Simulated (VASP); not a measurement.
**Li: single point with PBE**

Li:

```xyz
16
Lattice="7.2053 0.0000 0.0000 0.0000 7.2053 0.0000 0.0000 0.0000 7.2053" Properties=species:S:1:pos:R:3 pbc="T T T"
Li    5.4877    0.6961    2.3818
Li    2.6065   -0.6713    5.5372
Li    2.2703    4.2614   -4.9404
Li    0.6107    1.4079    3.0006
Li    1.5551    2.1607   -0.2659
Li    4.3066    4.6741    0.2626
Li    3.4538    2.3467    3.8809
Li    5.1973    3.2458    5.3927
Li   -2.0892    3.3068    2.1269
Li    0.1209    5.7182    3.4385
Li    0.3687    0.3151    5.8697
Li    5.0906    6.0699    4.5757
Li    7.3370    3.0403   -2.4880
Li    7.6287    4.6774    0.1817
Li    2.5744    7.0683    8.7684
Li    5.1866    8.4370    7.0007
```

```
Program                : VASP 6.6.1
Task                   : single point
Functional             : PBE
Potentials or basis    : VASP PAW PBE potentials, release 64 (Li_sv)
Cutoff                 : 520 eV
k mesh                 : 2 × 2 × 2
Occupations            : fermi-dirac, width 0.16 eV
Spin                   : no spin polarisation
Dipole correction      : no
Further INCAR settings : LREAL = Auto; ALGO = Normal; EDIFF = 1e-07; NBANDS = 38
```

```
Largest force          : 0.853 eV/Å
Band gap on the k mesh : zero (bands 24 and 25 overlap by 0.69 eV)
```

Forces on the atoms (eV/Å):
```
Li  -0.260 -0.417  0.167
Li   0.171 -0.201 -0.143
Li   0.046 -0.150  0.238
Li   0.381 -0.042 -0.274
Li   0.613  0.304  0.434
Li  -0.206  0.540 -0.327
Li  -0.600 -0.565  0.217
Li  -0.239  0.262  0.084
Li   0.690  0.191  0.246
Li   0.268 -0.203 -0.208
Li  -0.761 -0.295 -0.166
Li  -0.143 -0.025  0.065
Li   0.537  0.401 -0.081
Li  -0.368  0.306 -0.115
Li   0.096  0.057 -0.055
Li  -0.223 -0.163 -0.082
```

Levels at points of the mesh, in eV from the Fermi level:
```
           k point  band 20  band 21  band 22  band 23  band 24  band 25  band 26  band 27
(0.00, 0.00, 0.00)    -0.99    -0.98    -0.86    -0.80     0.41     0.50     0.76     0.91
(0.50, 0.00, 0.00)    -0.59    -0.58    -0.46    -0.43    -0.34    -0.27    -0.16     0.88
(0.00, 0.50, 0.00)    -0.67    -0.56    -0.46    -0.38    -0.35    -0.25    -0.08     0.98
(0.00, 0.00, 0.50)    -0.69    -0.65    -0.53    -0.34    -0.25    -0.16    -0.14     1.22
(0.50, 0.50, 0.00)    -1.98    -0.43    -0.10    -0.04     0.02     0.13     0.28     0.42
(0.00, 0.50, 0.50)    -1.98    -0.27    -0.22     0.03     0.10     0.14     0.26     0.35
(0.50, 0.00, 0.50)    -1.99    -0.35    -0.14    -0.10     0.03     0.14     0.36     0.45
(0.50, 0.50, 0.50)    -1.50    -1.48    -1.46    -1.37    -1.35     1.53     1.78     1.88
```

It took 5.9 min on 1 thread of Intel Xeon 8481C (shared host), peak memory 0.38 GiB.

Caveat: the k points lie up to 0.44 Å⁻¹ apart, too coarse for converged energies and pressures of a metal; the atoms stand as in a frame of molecular dynamics.
